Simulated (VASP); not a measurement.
Set up this calculation in VASP 6.6.1, as the native input.

```
Task                   : single point
Functional             : PBE
Potentials or basis    : VASP PAW PBE potentials, release 64 (Mg, Cd, Te)
Cutoff                 : 520 eV
k mesh                 : 6 × 6 × 2
Occupations            : gaussian, width 0.02 eV
Spin                   : no spin polarisation
Dipole correction      : no
Further INCAR settings : ALGO = Normal; EDIFF = 1e-07; NBANDS = 61
```

The structure of MgCd5Te6 lies in POSCAR:

```
MgCd5Te6
1.0
    4.6736728542      0.0000000000      0.0000000000
    0.0000000000      4.6736728542      0.0000000000
    0.0000000000      0.0000000000     19.7422476680
Mg Cd Te
1 5 6
Direct
    0.5000000000      0.5000000000      0.0000000000
    0.0000000000      0.0000000000      0.8355618520
    0.0000000000      0.0000000000      0.1644381480
    0.5000000000      0.5000000000      0.3321952268
    0.0000000000      0.0000000000      0.5000000000
    0.5000000000      0.5000000000      0.6678047732
    0.5000000000      0.0000000000      0.0801866321
    0.0000000000      0.5000000000      0.2483275030
    0.5000000000      0.0000000000      0.4160959690
    0.0000000000      0.5000000000      0.5839040310
    0.5000000000      0.0000000000      0.7516724970
    0.0000000000      0.5000000000      0.9198133679
```

The input as run:

INCAR

```
SYSTEM = MgCd5Te6
ALGO = Normal
EDIFF = 1E-7
ENCUT = 520
GGA = PE
ISIF = 2
ISMEAR = 0
LASPH = .True.
LCHARG = .False.
LREAL = .False.
LWAVE = .False.
NBANDS = 61
NELM = 100
PREC = Accurate
SIGMA = 0.02
```

KPOINTS

```
k-points
0
Gamma
  6 6 2
  0 0 0
```

Potentials or basis: VASP PAW PBE potentials, release 64 (Mg, Cd, Te).

Launch:

```console
$ cat potpaw_PBE.64/Mg/POTCAR potpaw_PBE.64/Cd/POTCAR potpaw_PBE.64/Te/POTCAR > POTCAR
$ mpirun -np 1 vasp_std > vasp.out
```

Results of the run:

* Pressure: 0.1 GPa
* Largest force: 0.016 eV/Å
* Band gap on the k mesh: 0.82 eV

Caveat: spin-orbit coupling is left out, which moves the levels of the heavy elements.

Run time: 15 min on 1 thread of Intel(R) Xeon(R) Processor (Emerald Rapids) (shared host), peak memory 0.73 GiB.
